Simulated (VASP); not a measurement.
Wanted: the native input for a VASP 6.6.1 run.

```
Task                   : relaxation of cell and atoms
Functional             : revPBE
Potentials or basis    : VASP PAW PBE potentials, release 64 (Cr_pv)
Cutoff                 : 600 eV
k mesh                 : 13 × 13 × 13
Occupations            : fermi-dirac, width 0.1 eV
Spin                   : no spin polarisation
Dipole correction      : no
Further INCAR settings : ALGO = Normal; EDIFF = 1e-06; IBRION = 2; EDIFFG = -0.01; NSW = 80; ISIF = 3
```

The structure of Cr lies in POSCAR:

```
Cr
1.0
    2.3484326893      0.0000000000      0.0000000000
    0.0000000000      2.3484326893      0.0000000000
    0.0000000000      0.0000000000      2.3484326893
Cr
1
Direct
    0.0000000000      0.0000000000      0.0000000000
```

These files were run (other wordings do the same):

INCAR

```
SYSTEM = Cr
ALGO = Normal
EDIFF = 1E-6
EDIFFG = -0.01
ENCUT = 600
GGA = RE
IBRION = 2
ISIF = 3
ISMEAR = -1
LASPH = .True.
LCHARG = .False.
LREAL = .False.
LWAVE = .False.
NELM = 60
NSW = 80
PREC = Accurate
SIGMA = 0.1
```

KPOINTS

```
k-points
0
Gamma
  13 13 13
  0 0 0
```

Potentials or basis: VASP PAW PBE potentials, release 64 (Cr_pv).

Launch:

```sh
$ cat potpaw_PBE.64/Cr_pv/POTCAR > POTCAR
$ mpirun -np 1 vasp_std > vasp.out
```

Results of the run:

The relaxed volume is 13.00 Å³/atom, the relaxed cell is a = 2.351 Å, b = 2.351 Å, c = 2.351 Å, α = 90.00°, β = 90.00°, γ = 90.00° and the space group after relaxing (to 0.05 Å) is Pm-3m (No. 221). The energy gained by relaxing is 0.1 meV/atom. The ionic steps are 3. The pressure after relaxing is 0.1 GPa. The band gap on the k mesh is zero (band 6 reaches 10.57 eV, above the bottom of band 7 at 9.09 eV).

Caveat: the PAW data sets were made with another functional, which shifts forces and pressure a little; the run has no spin polarisation.

Run time: 17 s on 1 thread of Intel(R) Xeon(R) Platinum 8259CL CPU @ 2.50GHz (Skylake/Cascade Lake), with other jobs on the host, peak memory 0.13 GiB.
